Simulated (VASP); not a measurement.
Write the native input for VASP 6.6.1 that does the following.

```yaml
Task: single point
Functional: revPBE
Potentials_or_basis: VASP PAW PBE potentials, release 64 (Co)
Cutoff: 600 eV
k_mesh: 18 × 18 × 18
Occupations: fermi-dirac, width 0.1 eV
Spin: no spin polarisation
Dipole_correction: no
Further_INCAR_settings: ALGO = Normal; EDIFF = 1e-06; NBANDS = 10
```

The structure of Co lies in POSCAR:

```
Co
1.0
   -1.3529982215      1.3529982215      1.3529982215
    1.3529982215     -1.3529982215      1.3529982215
    1.3529982215      1.3529982215     -1.3529982215
Co
1
Direct
    0.0000000000      0.0000000000      0.0000000000
```

This isn't the form of Co at room conditions, which is hcp.

The input as run:

INCAR

```
SYSTEM = Co
PREC = Accurate ; ENCUT = 600
EDIFF = 1E-6 ; ISMEAR = -1
SIGMA = 0.1 ; LREAL = .False.
LASPH = .True. ; NELM = 120
ALGO = Normal ; ISIF = 2
LWAVE = .False. ; LCHARG = .False.
GGA = RE ; NBANDS = 10
GGA_COMPAT = .False.
```

KPOINTS

```
regular mesh
0
Gamma
  18 18 18
  0 0 0
```

Potentials or basis: VASP PAW PBE potentials, release 64 (Co).

Run with:

```sh
$ cat potpaw_PBE.64/Co/POTCAR > POTCAR
$ mpirun -np 1 vasp_std > vasp.out
```

It gave:

```json
{"Pressure": "21.4 GPa", "Band gap on the k mesh": "zero (an odd number of electrons rules out a gap without spin polarisation)"}
```

Caveat: the cell stands under pressure; the PAW data sets were made with another functional, which shifts forces and pressure a little; the run has no spin polarisation.

Run time: 19 s on 1 thread of Intel Xeon 8259CL, with other jobs on the host, peak memory 0.15 GiB.
